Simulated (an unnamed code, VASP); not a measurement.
Two plane-wave programs on SbAu3S3

The input INCAR:

```
PREC     = Accurate       # precision mode
ENCUT    = 500            # plane-wave cutoff, eV
EDIFF    = 1E-7           # SCF threshold, eV
ISMEAR   = 0              # smearing method
SIGMA    = 0.15           # smearing width, eV
LREAL    = F              # projectors in reciprocal space
LASPH    = T              # aspherical terms in the spheres
NELM     = 120            # most SCF steps
ALGO     = Normal         # electronic algorithm
ISIF     = 3              # what is computed and relaxed
LWAVE    = F              # write WAVECAR
LCHARG   = F              # write CHGCAR
GGA      = PE             # functional
IBRION   = 2              # ionic algorithm
NSW      = 36             # ionic steps
EDIFFG   = -0.08          # ionic threshold
GGA_COMPAT= F            
NELMIN   = 4
```

Contents of KPOINTS:

```
Automatic mesh
0
Gamma
  2 2 3
```

The input POSCAR:

```
SbAu3S3
1.0
    6.1999864800      0.0000000000      0.0000000000
   -3.0999932400      5.3693457900      0.0000000000
    0.0000000000      0.0000000000      5.0248870100
Sb S Au
1 3 3
Direct
    0.0000000000      0.0000000000      0.0000000000
    0.5000000000      0.0000000000      0.5000000000
    0.0000000000      0.5000000000      0.5000000000
    0.5000000000      0.5000000000      0.5000000000
    0.3333333300      0.6666666700      0.0262150800
    0.6666666700      0.3333333300      0.9737849200
    0.0000000000      0.0000000000      0.5000000000
```

Input for the unnamed code:

```yaml
crystal:
  lattice:
    - [6.19998648, 0.0, 0.0]
    - [-3.09999324, 5.36934579, 0.0]
    - [0.0, 0.0, 5.02488701]
  atoms:
    - { symbol: Sb, position: [0.0, 0.0, 0.0] }
    - { symbol: S, position: [0.5, 0.0, 0.5] }
    - { symbol: S, position: [0.0, 0.5, 0.5] }
    - { symbol: S, position: [0.5, 0.5, 0.5] }
    - { symbol: Au, position: [0.33333333, 0.66666667, 0.02621508] }
    - { symbol: Au, position: [0.66666667, 0.33333333, 0.97378492] }
    - { symbol: Au, position: [0.0, 0.0, 0.5] }
basis:
  ecutwfc: 420
kpoints:
  mp_grid: { grid: [2, 2, 3] }
hamiltonian:
  xc: pbe
scf:
  occupations: { method: gaussian, width: 0.15 }
  lower_state_search: "off"
output:
  forces: true
  stress: true
  eigenvalues: true
relax:
  adjacent_minimum: "off"
  f_tol: 0.08
  max_steps: 16
  cell: { stress_tol: 0.8 }
```

Alike in both runs: task relaxation of cell and atoms; functional PBE; k mesh 2 × 2 × 3; occupations gaussian, width 0.15 eV; no spin polarisation.

|  | VASP | unnamed code |
| --- | --- | --- |
| version | VASP 6.6.1 | unnamed code |
| potentials or method | VASP PAW PBE potentials, release 64 (Sb_d_GW, S, Au_sv_GW), cutoff 500 eV | scalar-relativistic, plane waves, PAW |
| valence electrons in the cell | 90 | 90 |

|  | VASP | unnamed code | unnamed code less VASP |
| --- | --- | --- | --- |
| gap on the k mesh at the Fermi level, each at its own relaxed structure (eV) | none | none | - |
| relaxed volume (Å³/atom) | 19.52 | 19.72 | +0.192 |
| relaxed cell length with the largest relative difference (Å) | 5.877 | 5.783 | -0.0938 |

A gap of «none» marks a metal or a gap that the smearing closes.

The k mesh is coarse, so the values compare programs but aren't converged. Spin-orbit coupling is off throughout. Noted on VASP's run: the volume moved by over 15 %.

Time and hardware:

|  | unnamed code | VASP |
| --- | --- | --- |
| wall time | 19 s | not given |
| run on | 1 thread | 1 core |
| processor | Arm Neoverse V1 | AMD EPYC 7R43 (Zen 3) |
| launch command | `dft run input.yaml --threads 1 --pin off --max-ram 2560MiB --backend cpu --events-out ev --progress --plain --runs-dir out` | `mpirun -np 1 vasp_std > vasp.out` |

Each time is that of a single run on a shared host, so it is rough. The unnamed code's time covers its whole relaxation, of 7 steps. The unnamed code was a development build. These times show the scale of the cost.
